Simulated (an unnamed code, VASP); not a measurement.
## One calculation of SnO, two programs

Contents of INCAR:

```
PREC = Accurate ; ENCUT = 520
EDIFF = 1E-6 ; ISMEAR = 0
SIGMA = 0.05 ; LREAL = F
LASPH = T ; NELM = 120
ALGO = Normal ; ISIF = 2
LWAVE = F ; LCHARG = T
LDIPOL = T ; IDIPOL = 3
DIPOL = 0.5 0.5 0.401 ; GGA = PE
IVDW = 12 ; LELF = T
LVHAR = T ; LVACPOTAV = T
NBANDS = 50 ; GGA_COMPAT = F
NELMDL = -8
```

File KPOINTS:

```
Automatic mesh
0
Gamma
  7 8 1
```

POSCAR

```
SnO
1.0
    3.9397224397      0.0000000000      0.0000000000
    0.0000000000      3.3762906050      0.0000000000
    0.0000000000      0.0000000000     22.8268132960
Sn O
4 4
Direct
    0.1289478484      0.2500000000      0.3138154483
    0.6289478484      0.7500000000      0.1971365841
    0.1289478484     -0.2500000000      0.6057268317
    0.6289478484      0.2500000000      0.4890479675
    0.4310521516      0.7500000000      0.2846288212
   -0.0689478484      0.2500000000      0.2263232112
    0.4310521516      0.2500000000      0.5765402046
   -0.0689478484     -0.2500000000      0.5182345946
```

Input for the unnamed code:

```yaml
crystal:
  lattice:
    - [3.9397224397, 0.0, 0.0]
    - [0.0, 3.376290605, 0.0]
    - [0.0, 0.0, 22.826813296]
  atoms:
    - { symbol: Sn, position: [0.1289478484, 0.25, 0.3138154483] }
    - { symbol: Sn, position: [0.6289478484, 0.75, 0.1971365841] }
    - { symbol: O, position: [0.4310521516, 0.75, 0.2846288212] }
    - { symbol: O, position: [-0.0689478484, 0.25, 0.2263232112] }
    - { symbol: Sn, position: [0.1289478484, -0.25, 0.6057268317] }
    - { symbol: Sn, position: [0.6289478484, 0.25, 0.4890479675] }
    - { symbol: O, position: [0.4310521516, 0.25, 0.5765402046] }
    - { symbol: O, position: [-0.0689478484, -0.25, 0.5182345946] }
basis:
  ecutwfc: 420
kpoints:
  mp_grid: { grid: [7, 8, 1] }
hamiltonian:
  xc: pbe
  pseudopotentials: { kind: paw, paw: { folder: soft_1 } }
  dispersion: d3bj
scf:
  occupations: { method: gaussian, width: 0.05 }
output:
  forces: true
  eigenvalues: true
efield:
  axis: 3
  dipole_correction: true
  ramp_width: 0.04
```

Alike in both runs: task single point; functional PBE; dispersion D3(BJ); k mesh 7 × 8 × 1; occupations gaussian, width 0.05 eV; no spin polarisation.

```csv
,VASP,unnamed code
version,VASP 6.6.1,unnamed code
potentials or method,"VASP PAW PBE potentials, release 64 (Sn_d, O)","scalar-relativistic, plane waves, PAW"
plane-wave cutoff (eV),520,420
valence electrons in the cell,80,80
```

```csv
,VASP,unnamed code,unnamed code less VASP
gap on the k mesh at the Fermi level (eV),2.10,2.12,+0.013
least direct gap on the mesh (eV),2.10,2.12,+0.013
rms of the force components (eV/Å),0.056,0.028,-0.0279
```

Time and hardware:

|  | unnamed code | VASP |
| --- | --- | --- |
| wall time | 33 s | not given |
| run on | 2 threads | 1 core |
| processor | Arm Neoverse N1 | virtual AMD Turin |
| launch command | `dft run input.yaml --threads 2 --pin off --max-ram 6144MiB --backend cpu --events-out ev --progress --plain --runs-dir out` | `mpirun -np 1 vasp_std > vasp.out` |

Each run was timed once on a host shared with other jobs, which can slow it. A run may also have computed things that aren't shown. The unnamed code was a development build. These times show the scale of the cost.
